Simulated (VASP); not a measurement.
**NaB: single point with PBE**

Crystal: NaB.

```
Na B
1.0
    -0.04915    2.76530    2.63007
     2.64864   -0.02614    2.60707
     2.63056    2.72421   -0.00806
Na B
1 1
Direct
  0.98791 0.00271 0.00925
  0.50593 0.47375 0.51872
```

```json
{
  "Program": "VASP 6.6.1",
  "Task": "single point",
  "Functional": "PBE",
  "Potentials or basis": "VASP PAW PBE potentials, release 64 (Na_pv, B)",
  "Cutoff": "520 eV",
  "k mesh": "6 × 6 × 6",
  "Occupations": "fermi-dirac, width 0.15 eV",
  "Spin": "no spin polarisation"
}
```

The pressure is 0.7 GPa. The largest force is 0.204 eV/Å and the band gap on the k mesh is zero (bands 5 and 6 overlap by 2.98 eV).

Forces on the atoms (eV/Å):
```
Na  -0.137  0.127 -0.081
B    0.137 -0.127  0.081
```

Stress tensor (GPa, compression positive):
```
 1.01 -0.14 -0.15
-0.14 -1.22  0.10
-0.15  0.10  2.25
```

Levels at points of the mesh, in eV from the Fermi level:
```tsv
k point	band 1	band 2	band 3	band 4	band 5	band 6	band 7	band 8	band 9	band 10
(0.00, 0.00, 0.00)	-23.07	-23.07	-23.07	-7.20	2.27	2.37	2.44	7.38	9.91	10.36
(0.50, 0.00, 0.00)	-23.11	-23.08	-23.07	-5.36	-2.00	1.75	1.90	7.14	10.28	10.77
(0.00, 0.50, 0.00)	-23.11	-23.08	-23.07	-5.30	-1.96	1.71	1.80	7.05	10.21	10.61
(0.50, 0.50, 0.00)	-23.11	-23.09	-23.08	-4.70	-1.37	0.72	1.01	5.88	6.80	11.65
(0.00, 0.00, 0.50)	-23.11	-23.08	-23.07	-5.26	-1.94	1.59	1.83	6.90	9.92	10.74
(0.50, 0.00, 0.50)	-23.10	-23.09	-23.08	-4.92	-1.56	1.03	1.17	6.21	7.04	11.31
(0.00, 0.50, 0.50)	-23.11	-23.09	-23.08	-4.76	-1.43	0.83	1.06	6.02	6.84	11.52
(0.50, 0.50, 0.50)	-23.12	-23.08	-23.08	-5.23	-1.92	1.60	1.77	6.88	9.91	10.61
```

Wall time 69 s on 1 thread of AMD EPYC 7R13, on a shared host, peak memory 0.15 GiB.
